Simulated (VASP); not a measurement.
Set up this calculation in VASP 6.6.1, as the native input.

```yaml
Task: single point
Functional: PBEsol
Potentials_or_basis: VASP PAW PBE potentials, release 64 (Cr_pv)
Cutoff: 520 eV
k_mesh: 10 × 10 × 10
Occupations: gaussian, width 0.1 eV
Spin: no spin polarisation
Dipole_correction: no
Further_INCAR_settings: ALGO = Normal; EDIFF = 1e-06; NBANDS = 12
```

The structure of Cr lies in POSCAR:

```
Cr
1.0
   -1.4077349231      1.4077349231      1.4077349231
    1.4077349231     -1.4077349231      1.4077349231
    1.4077349231      1.4077349231     -1.4077349231
Cr
1
Direct
    0.0000000000      0.0000000000      0.0000000000
```

One way to write it, as run:

INCAR

```
PREC = Accurate
ENCUT = 520
EDIFF = 1E-6
ISMEAR = 0
SIGMA = 0.1
LREAL = F
LASPH = T
NELM = 80
ALGO = Normal
ISIF = 2
LWAVE = F
LCHARG = F
GGA = PS
NBANDS = 12
```

KPOINTS

```
regular mesh
0
Gamma
  10 10 10
```

Potentials or basis: VASP PAW PBE potentials, release 64 (Cr_pv).

Command:

```bash
$ cat potpaw_PBE.64/Cr_pv/POTCAR > POTCAR
$ mpirun -np 1 vasp_std > vasp.out
```

It gave:

```
Pressure               : -0.4 GPa
Band gap on the k mesh : zero (band 6 reaches 13.89 eV, above the bottom of band 7 at 10.35 eV)
```

Caveat: the PAW data sets were made with another functional, which shifts forces and pressure a little; the run has no spin polarisation.

Wall time 4.6 s on 1 thread of Intel(R) Xeon(R) Platinum 8375C CPU @ 2.90GHz (Ice Lake), on a shared host, peak memory 0.12 GiB.
